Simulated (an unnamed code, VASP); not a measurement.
CuI: VASP beside the unnamed code

```
CELL_PARAMETERS angstrom
2.22778 1.28621 6.84680
-2.22778 1.28621 6.84680
0.00000 -2.57242 6.84680
ATOMIC_POSITIONS crystal
Cu 0.12328 0.12328 0.12328
Cu 0.87672 0.87672 0.87672
I 0.00000 0.00000 0.00000
I 0.50000 0.50000 0.50000
```

Alike in both runs: task single point; functional PBE; k mesh 12 × 12 × 12; occupations gaussian, width 0.1 eV; no spin polarisation.

|  | VASP | unnamed code |
| --- | --- | --- |
| version | VASP 6.6.1 | unnamed code |
| potentials or method | VASP PAW PBE potentials, release 64 (Cu, I) | scalar-relativistic, plane waves, PAW |
| plane-wave cutoff (eV) | 520 | 420 |
| valence electrons in the cell | 36 | 72 |

|  | VASP | unnamed code | unnamed code less VASP |
| --- | --- | --- | --- |
| gap on the k mesh at the Fermi level (eV) | none | none | - |
| pressure (GPa) | 0.2 | 0.0 | -0.17 |

A gap of «none» marks a metal or a gap that the smearing closes. VASP's potentials hold 36 valence electrons a cell and the unnamed code's 72, so a difference there can come from the potentials and not from the codes.

Spin-orbit coupling is off throughout.

Run times:

|  | VASP | unnamed code |
| --- | --- | --- |
| wall time | not given | 266 s |
| run on | 1 core | 1 thread |
| processor | AMD EPYC 9R45 (Zen 5) | Arm Neoverse V1 |
| launch command | `mpirun -np 1 vasp_std > vasp.out` | `dft run input.yaml --threads 1 --pin off --max-ram 2560MiB --backend cpu --events-out ev --progress --plain --runs-dir out` |

Each run was timed once on a host shared with other jobs, which can slow it. A time includes anything else that the run computed. The unnamed code was a development build. These times show the scale of the cost.
